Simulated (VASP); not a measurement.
# Ti2TeP2 (Cmm2) in VASP: single point with PBE

Aim: the single point of Ti2TeP2 with PBE.

Program: VASP 6.6.1. These are calculated values, not measurements. Logs are shortened: lines on timing, memory, paths and dates and some standing lists are left out, and cuts for length are marked.

## (1) The cell of the first run

Symmetry: Cmm2, No. 35, orthorhombic system. The conventional cell has a = 4.853 Å, b = 7.434 Å, c = 5.795 Å, α = 90.00°, β = 90.00°, γ = 90.00°. Ti (site symmetry mm2) has 2 P at 2.42 Å and 2 Te at 2.64 Å and 2 Ti at 3.03 Å within 3.2 Å. Within 3.4 Å of Ti (site symmetry mm2) lie 6 P at 2.58 to 2.70 Å and 2 Te at 2.84 to 2.95 Å and 2 Ti at 3.03 Å. Within 3.5 Å of Te (site symmetry mm2) lie 4 Ti at 2.64 to 2.95 Å. Within 3.0 Å of P (site symmetry m) lie 3 P at 2.30 to 2.81 Å and 4 Ti at 2.42 to 2.70 Å.

The cell was generated, and may not be a known phase.

## (2) Single point, PBE

Input file INCAR:

```
SYSTEM = Ti2TeP2
ALGO = Normal
EDIFF = 1E-6
ENCUT = 500
GGA = PE
GGA_COMPAT = .False.
ISIF = 2
ISMEAR = 0
LASPH = .True.
LCHARG = .True.
LELF = .True.
LREAL = .False.
LVHAR = .True.
LWAVE = .False.
NBANDS = 28
NELM = 120
PREC = Accurate
SIGMA = 0.2
```

Input file KPOINTS:

```
k-points
0
Gamma
  4 4 3
  0 0 0
```

Input file POSCAR:

```
Ti2TeP2
1.0
    2.4265751894     -3.7170570517      0.0000000000
    2.4265751894      3.7170570517      0.0000000000
    0.0000000000      0.0000000000      5.7947513347
Ti Te P
2 1 2
Direct
    0.0000000000      0.0000000000      0.5875280827
    0.5000000000      0.5000000000      0.9006046436
    0.5000000000      0.5000000000      0.4097137993
    0.8450123869      0.1549876131     -0.0460067578
    0.1549876131      0.8450123869     -0.0460067578
```

Potentials or basis: VASP PAW PBE potentials, release 64 (Ti_sv, Te, P).

Started as:

```bash
$ cat potpaw_PBE.64/Ti_sv/POTCAR potpaw_PBE.64/Te/POTCAR potpaw_PBE.64/P/POTCAR > POTCAR
$ mpirun -np 1 vasp_std > vasp.out
```

OUTCAR:

```text
SYSTEM = Ti2TeP2
   EDIFF = 1E-6
   ENCUT = 500
   GGA = PE
   ISIF = 2
   ISMEAR = 0
   LASPH = .True.
   LREAL = .False.
   NELM = 120
   PREC = Accurate

 ion  position               nearest neighbor table
   1  0.000  0.000  0.588-   4 2.42   5 2.42   3 2.64   3 2.64
   2  0.500  0.500  0.901-   4 2.58   5 2.58   5 2.70   4 2.70   5 2.70   4 2.70   3 2.84   3 2.95

   3  0.500  0.500  0.410-   1 2.64   1 2.64   2 2.84   2 2.95
   4  0.845  0.155  0.954-   5 2.30   1 2.42   2 2.58   2 2.70   2 2.70   5 2.81   5 2.81
   5  0.155  0.845  0.954-   4 2.30   1 2.42   2 2.58   2 2.70   2 2.70   4 2.81   4 2.81

  LATTYP: Found a base centered orthorhombic cell.
 ALAT       =     4.8531503788
 B/A-ratio  =     1.5318120238
 C/A-ratio  =     1.1940184998

  Lattice vectors:

 A1 = (   2.4265751894,  -3.7170570517,   0.0000000000)
 A2 = (   2.4265751894,   3.7170570517,   0.0000000000)
 A3 = (   0.0000000000,   0.0000000000,   5.7947513347)

Analysis of symmetry for initial positions (statically):
=====================================================================
 Subroutine PRICEL returns:
 Original cell was already a primitive cell.

 Routine SETGRP: Setting up the symmetry group for a
 base centered orthorhombic supercell.

 Subroutine GETGRP returns: Found  4 space group operations
 (whereof  4 operations were pure point group operations)
 out of a pool of  8 trial point group operations.

The static configuration has the point symmetry C_2v.

Analysis of symmetry for dynamics (positions and initial velocities):
=====================================================================
 Subroutine PRICEL returns:
 Original cell was already a primitive cell.

 Routine SETGRP: Setting up the symmetry group for a
 base centered orthorhombic supercell.

 Subroutine GETGRP returns: Found  4 space group operations
 (whereof  4 operations were pure point group operations)
 out of a pool of  8 trial point group operations.

The dynamic configuration has the point symmetry C_2v.

 Subroutine INISYM returns: Found  4 space group operations
 (whereof  4 operations are pure point group operations),
 and found     1 'primitive' translations

----------------------------------------------------------------------------------------

                                     Primitive cell

  volume of cell :     104.5341

  direct lattice vectors                    reciprocal lattice vectors
     2.426575189 -3.717057052  0.000000000     0.206051724 -0.134515019  0.000000000
     2.426575189  3.717057052  0.000000000     0.206051724  0.134515019  0.000000000
     0.000000000  0.000000000  5.794751335     0.000000000  0.000000000  0.172569959

  length of vectors
     4.439006677  4.439006677  5.794751335     0.246072353  0.246072353  0.172569959

  position of ions in fractional coordinates (direct lattice)
     0.000000000  0.000000000  0.587528083
     0.500000000  0.500000000  0.900604644
     0.500000000  0.500000000  0.409713799
     0.845012387  0.154987613  0.953993242
     0.154987613  0.845012387  0.953993242

  ion indices of the primitive-cell ions
   primitive index   ion index
                 1           1
                 2           2
                 3           3
                 4           4
                 5           5

----------------------------------------------------------------------------------------

 KPOINTS: k-points

Automatic generation of k-mesh.
 Grid dimensions read from file:
 generate k-points for:    4    4    3

 Generating k-lattice:

  Cartesian coordinates                     Fractional coordinates (reciprocal lattice)
     0.051512931 -0.033628755  0.000000000     0.250000000  0.000000000  0.000000000
     0.051512931  0.033628755  0.000000000     0.000000000  0.250000000  0.000000000
     0.000000000  0.000000000  0.057523320     0.000000000  0.000000000  0.333333333

  Length of vectors
     0.061518088  0.061518088  0.057523320

  Shift w.r.t. Gamma in fractional coordinates (k-lattice)
     0.000000000  0.000000000  0.000000000

 Subroutine IBZKPT returns following result:
 ===========================================

 Found     14 irreducible k-points:

 Following reciprocal coordinates:
            Coordinates               Weight
  0.000000  0.000000  0.000000      1.000000
  0.250000 -0.000000  0.000000      4.000000
  0.500000 -0.000000  0.000000      2.000000
  0.250000  0.250000  0.000000      2.000000
  0.500000  0.250000  0.000000      4.000000
 -0.250000  0.250000  0.000000      2.000000
  0.500000  0.500000  0.000000      1.000000
  0.000000  0.000000  0.333333      2.000000
  0.250000 -0.000000  0.333333      8.000000
  0.500000 -0.000000  0.333333      4.000000
  0.250000  0.250000  0.333333      4.000000
  0.500000  0.250000  0.333333      8.000000
 -0.250000  0.250000  0.333333      4.000000
  0.500000  0.500000  0.333333      2.000000
   k-points           NKPTS =     14   k-points in BZ     NKDIM =     14   number of bands    NBANDS=     28
   number of dos      NEDOS =    301   number of ions     NIONS =      5
   total plane-waves  NPLWV =  43008
   dimension x,y,z NGX =    32 NGY =   32 NGZ =   42
   dimension x,y,z NGXF=    64 NGYF=   64 NGZF=   84
   ions per type =               2   1   2
   NGX,Y,Z   is equivalent  to a cutoff of  11.98, 11.98, 12.05 a.u.
   NGXF,Y,Z  is equivalent  to a cutoff of  23.97, 23.97, 24.10 a.u.
 SYSTEM =  Ti2TeP2
   PREC   = accura    normal or accurate (medium, high low for compatibility)
   ISTART =      0    job   : 0-new  1-cont  2-samecut
   ICHARG =      2    charge: 1-file 2-atom 10-const
   ISPIN  =      1    spin polarized calculation?
   LNONCOLLINEAR =      F non collinear calculations
   LSORBIT =      F    spin-orbit coupling
   LASPH  =      T    aspherical Exc in radial PAW
   ENCUT  =  500.0 eV  36.75 Ry    6.06 a.u.   8.09  8.09 10.57*2*pi/ulx,y,z
   NELM   =    120;   NELMIN=  2; NELMDL= -5     # of ELM steps
   EDIFF  = 0.1E-05   stopping-criterion for ELM
   LREAL  =      F    real-space projection
   EDIFFG = 0.1E-04   stopping-criterion for IOM
   NSW    =      0    number of steps for IOM
   IBRION =     -1    ionic relax: 0-MD 1-quasi-New 2-CG
   NFREE  =      0    steps in history (QN), initial steepest desc. (CG)
   ISIF   =      2    stress and relaxation
   ISYM   =      2    0-nonsym 1-usesym 2-fastsym
   POTIM  = 0.5000    time-step for ionic-motion
   TEBEG  =    0.0;   TEEND  =   0.0 temperature during run
   PSTRESS=    0.0 pullay stress
   NELECT =      40.0000    total number of electrons
   NUPDOWN=      -1.0000    fix difference up-down
   EMIN   =  10.00;   EMAX   =-10.00  energy-range for DOS
   EFERMI =   0.00;   METHOD = LEGACY
   ISMEAR =     0;   SIGMA  =   0.20  broadening in eV -4-tet -1-fermi 0-gaus
   EFERMI_NEDOS =   21; number of points for ismear=-14 and -15
   IALGO  =     38    algorithm
   IMIX   =      4    mixing-type and parameters
     AMIX     =   0.40;   BMIX     =  1.00
     AMIX_MAG =   1.60;   BMIX_MAG =  1.00
  volume/ion in A,a.u.               =      20.91       141.09
  Fermi-wavevector in a.u.,A,eV,Ry     =   1.188527  2.245990 19.219528  1.412595
  Thomas-Fermi vector in A             =   2.324654
   LORBIT       =      0    0 simple, 1 ext, 2 COOP (PROOUT), +10 PAW based schemes
   GGA     = PE    functional components
   LHFCALC =     F    Hartree Fock is set to
   AEXX    =    0.0000 exact exchange contribution
   IVDW    =     0    specifies the selected vdW correction
   LEPSILON=     F    determine dielectric tensor
   LRPA    =     F    only Hartree local field effects (RPA)
 non-spin polarized calculation
 Gauss-broadening in eV      SIGMA  =   0.20
  energy-cutoff  :      500.00
  volume of cell :      104.53
 maximum number of plane-waves:      2682
   NGX = 17   NGY = 17   NGZ = 21

 number of electron      40.0000001 magnetization

 Free energy of the ion-electron system (eV)
  ---------------------------------------------------
  ext. energy  EPLUGINS =         0.00000000
  ---------------------------------------------------
  free energy    TOTEN  =       -31.11650824 eV

  energy without entropy =      -31.03122437  energy(sigma->0) =      -31.07386631

 E-fermi :   7.2055     XC(G=0): -10.2081

 val. band max:        7.1547926071   @ k =   0.0000   0.0000   0.3333
 cond. band min:       7.2133261477   @ k =   0.2500  -0.0000   0.0000
 fundamental gap:      0.0585335406
 Fermi energy:         7.2055329008

 k-point     1 :       0.0000    0.0000    0.0000
  band No.  band energies     occupation
      1     -50.1412      2.00000
      2     -49.8994      2.00000
      3     -26.5647      2.00000
      4     -26.3975      2.00000
      5     -26.3883      2.00000
      6     -26.3029      2.00000
[... 20 lines left out ...]
     27       9.7151      0.00000
     28      10.5094      0.00000

 k-point     2 :       0.2500   -0.0000    0.0000
  band No.  band energies     occupation
      1     -50.1408      2.00000
      2     -49.8997      2.00000
      3     -26.5654      2.00000
      4     -26.4164      2.00000
      5     -26.3840      2.00000
      6     -26.2903      2.00000
[... 20 lines left out ...]
     27       9.6756      0.00000
     28       9.8314      0.00000

 k-point     3 :       0.5000   -0.0000    0.0000
  band No.  band energies     occupation
      1     -50.1404      2.00000
      2     -49.8999      2.00000
      3     -26.5662      2.00000
      4     -26.4286      2.00000
      5     -26.3844      2.00000
      6     -26.2798      2.00000
[... 20 lines left out ...]
     27       9.2078      0.00000
     28       9.5735      0.00000

 k-point     4 :       0.2500    0.2500    0.0000
  band No.  band energies     occupation
      1     -50.1404      2.00000
      2     -49.8999      2.00000
      3     -26.5663      2.00000
      4     -26.4287      2.00000
      5     -26.3843      2.00000
      6     -26.2798      2.00000
[... 268 lines left out ...]
     27       9.8404      0.00000
     28      10.1139      0.00000

 k-point    13 :      -0.2500    0.2500    0.3333
  band No.  band energies     occupation
      1     -50.1411      2.00000
      2     -49.8993      2.00000
      3     -26.5670      2.00000
      4     -26.3983      2.00000
      5     -26.3860      2.00000
      6     -26.3044      2.00000
[... 20 lines left out ...]
     27      10.0514      0.00000
     28      10.2256      0.00000

 k-point    14 :       0.5000    0.5000    0.3333
  band No.  band energies     occupation
      1     -50.1410      2.00000
      2     -49.8992      2.00000
      3     -26.5694      2.00000
      4     -26.3992      2.00000
      5     -26.3852      2.00000
      6     -26.3045      2.00000
[... 20 lines left out ...]
     27      10.0589      0.00000
     28      10.3227      0.00000

------------------------ aborting loop because EDIFF is reached ----------------------------------------

  FORCE on cell =-STRESS in cart. coord.  units (eV):
  Direction    XX          YY          ZZ          XY          YZ          ZX
  --------------------------------------------------------------------------------------
  -------------------------------------------------------------------------------------
  Total        0.0036419     -0.1057872     -0.0631476      0.0000000      0.0000000      0.0000000
  in kB        0.0558193     -1.6213844     -0.9678538      0.0000000      0.0000000      0.0000000
  external PRESSURE =      -0.8444730 kB  Pullay stress =       0.0000000 kB

 VOLUME and BASIS-vectors are now :
 -----------------------------------------------------------------------------
  energy-cutoff  :      500.00
  volume of cell :      104.53
      direct lattice vectors                 reciprocal lattice vectors
     2.426575189 -3.717057052  0.000000000     0.206051724 -0.134515019  0.000000000
     2.426575189  3.717057052  0.000000000     0.206051724  0.134515019  0.000000000
     0.000000000  0.000000000  5.794751335     0.000000000  0.000000000  0.172569959

 POSITION                                       TOTAL-FORCE (eV/Angst)
 -----------------------------------------------------------------------------------
      0.00000      0.00000      3.40458        -0.000000      0.000000     -0.007195
      2.42658      0.00000      5.21878         0.000000      0.000000     -0.000142
      2.42658      0.00000      2.37419        -0.000000      0.000000      0.012456
      2.42658     -2.56486      5.52815        -0.000000     -0.034276     -0.002559
      2.42658      2.56486      5.52815        -0.000000      0.034276     -0.002559
 -----------------------------------------------------------------------------------
    total drift:                               -0.000000     -0.000000     -0.000193

  FREE ENERGIE OF THE ION-ELECTRON SYSTEM (eV)
  ---------------------------------------------------
  free  energy   TOTEN  =       -31.1165082367 eV

  energy  without entropy=      -31.0312243740  energy(sigma->0) =      -31.07386631
```

Wall time 37 s (1 thread of Intel Xeon 8481C, shared host); peak memory 0.21 GiB.

What came out:

```yaml
Free_energy: -31.1165 eV
Pressure: -0.1 GPa
Largest_force: 0.034 eV/Å
Band_gap_on_the_k_mesh: zero (bands 20 and 21 overlap by 0.66 eV)
```

Forces in eV/Å, atoms in the order of the input:
```
Ti   0.000  0.000 -0.007
Ti   0.000  0.000  0.000
Te   0.000  0.000  0.012
P    0.000 -0.034 -0.003
P    0.000  0.034 -0.003
```

Caveat: the k points lie up to 0.39 Å⁻¹ apart, too coarse for converged energies and pressures of a metal; spin-orbit coupling is left out, which moves the levels of the heavy elements.

The gap in the log of VASP goes by the Fermi energy; the results here count the filled bands.